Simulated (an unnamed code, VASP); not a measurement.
ScAl3N4: VASP beside the unnamed code

```
CELL_PARAMETERS angstrom
-3.22150 0.00000 0.00000
0.00000 5.57980 0.00000
1.61075 -2.78990 -5.06150
ATOMIC_POSITIONS crystal
Sc 0.00000 0.33333 0.00000
Al 0.50000 0.83333 0.00000
Al 0.75000 0.41667 0.50000
Al 0.25000 0.91667 0.50000
N 0.80900 0.14233 0.61800
N 0.30900 0.64233 0.61800
N 0.55900 0.22567 0.11800
N 0.05900 0.72567 0.11800
```

Alike in both runs: task single point; functional PBE; k mesh 6 × 6 × 6; occupations gaussian, width 0.1 eV; no spin polarisation.

|  | VASP | unnamed code |
| --- | --- | --- |
| version | VASP 6.6.1 | unnamed code |
| potentials or method | VASP PAW PBE potentials, release 64 (Sc_sv, Al, N) | scalar-relativistic, plane waves, PAW |
| plane-wave cutoff (eV) | 600 | 420 |
| valence electrons in the cell | 40 | 40 |

```csv
,VASP,unnamed code,unnamed code less VASP
gap on the k mesh at the Fermi level (eV),3.73,3.72,-0.008
least direct gap on the mesh (eV),3.98,3.97,-0.011
pressure (GPa),5.8,5.6,-0.11
"traceless stress, the component that is largest in VASP (GPa)",2.28,2.23,-0.055
rms of the force components (eV/Å),1.173,1.138,-0.0353
```

Atom by atom the forces differ by 0.036 eV/Å (rms over components). With one functional, cell and mesh, what is left measures potentials, basis and numerics.

Cost of the runs:

- unnamed code: 1.2 s of wall time on 8 threads of an Intel Xeon 6975P-C (Granite Rapids), started by `dft run input.yaml --threads 8 --pin off --max-ram 18432MiB --backend cpu --events-out ev --progress --plain --runs-dir out`.

Each run was timed once on a shared host, so it is rough. A run may also have computed things that aren't shown. The unnamed code was a development build.
